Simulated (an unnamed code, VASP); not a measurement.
# K3TeH: VASP beside the unnamed code

```
K Te H
1.0
     5.16554    0.00000    0.00000
     0.00000    5.16554    0.00000
     0.00000    0.00000    5.16554
K Te H
3 1 1
Direct
  0.00000 0.50000 0.50000
  0.50000 0.00000 0.50000
  0.50000 0.50000 0.00000
  0.00000 0.00000 0.00000
  0.50000 0.50000 0.50000
```

Change from the starting cell: species swapped into the TmBPd3 type (Pm-3m, No. 221).

Alike in both runs: task relaxation of cell and atoms; functional PBE; k mesh 6 × 6 × 6; occupations gaussian, width 0.02 eV; no spin polarisation.

|  | VASP | unnamed code |
| --- | --- | --- |
| version | VASP 6.6.1 | unnamed code |
| potentials or method | VASP PAW PBE potentials, release 64 (K_sv, Te, H) | scalar-relativistic, plane waves, PAW |
| plane-wave cutoff (eV) | 600 | 420 |
| valence electrons in the cell | 34 | 44 |

|  | VASP | unnamed code | unnamed code less VASP |
| --- | --- | --- | --- |
| gap on the k mesh at the Fermi level, each at its own relaxed structure (eV) | 2.98 | 2.99 | +0.008 |
| relaxed volume (Å³/atom) | 31.45 | 31.30 | -0.152 |
| relaxed length of the cell vector where the two differ most in proportion (Å) | 5.398 | 5.389 | -0.0087 |

VASP's potentials hold 34 valence electrons a cell and the unnamed code's 44, so a difference there can come from the potentials and not from the codes.

Spin-orbit coupling is off throughout.

How long it took:

- unnamed code: 26 s of wall time on 1 thread of an Arm Neoverse V1, started by `dft run input.yaml --threads 1 --pin off --max-ram 2560MiB --backend cpu --events-out ev --progress --plain --runs-dir out`.

Each run was timed once on a shared host, so it is rough. The unnamed code's time covers its whole relaxation, of 5 steps. The unnamed code was a development build.
